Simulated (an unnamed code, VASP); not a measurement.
# BaTiO3: VASP beside the unnamed code

```
CELL_PARAMETERS angstrom
2.82861 1.63310 2.31758
-2.82861 1.63310 2.31758
0.00000 -3.26619 2.31758
ATOMIC_POSITIONS crystal
Ba 0.99765 0.99765 0.99765
Ti 0.48661 0.48661 0.48661
O 0.50955 0.50955 0.01583
O 0.01583 0.50955 0.50955
O 0.50955 0.01583 0.50955
```

Alike in both runs: task relaxation of cell and atoms; functional PBEsol; k mesh 9 × 9 × 9; occupations gaussian, width 0.02 eV; no spin polarisation.

```csv
,VASP,unnamed code
version,VASP 6.6.1,unnamed code
potentials or method,"VASP PAW PBE potentials, release 64 (Ba_sv, Ti_sv, O), cutoff 600 eV","scalar-relativistic, all-electron LAPW"
```

```csv
,VASP,unnamed code,unnamed code less VASP
"gap on the k mesh at the Fermi level, each at its own relaxed structure (eV)",2.31,2.36,+0.050
relaxed volume (Å³/atom),12.84,12.70,-0.143
relaxed length of the cell vector where the two differ most in proportion (Å),4.004,3.989,-0.0149
```

VASP's potentials were made for PBE, not for PBEsol. The unnamed code ran all-electron here, and VASP with PAW potentials.

Neither program's run includes spin-orbit coupling.

Run times:

- unnamed code: 5.8 min of wall time on 2 threads of an Intel Xeon 6975P-C (Granite Rapids), started by `dft run input.yaml --threads 2 --pin off --max-ram 5120MiB --backend cpu --events-out ev --progress --plain --runs-dir out`.

Each run was timed once on a shared host, so it is rough. The unnamed code's time covers its whole relaxation, of 8 steps. The unnamed code was a development build.
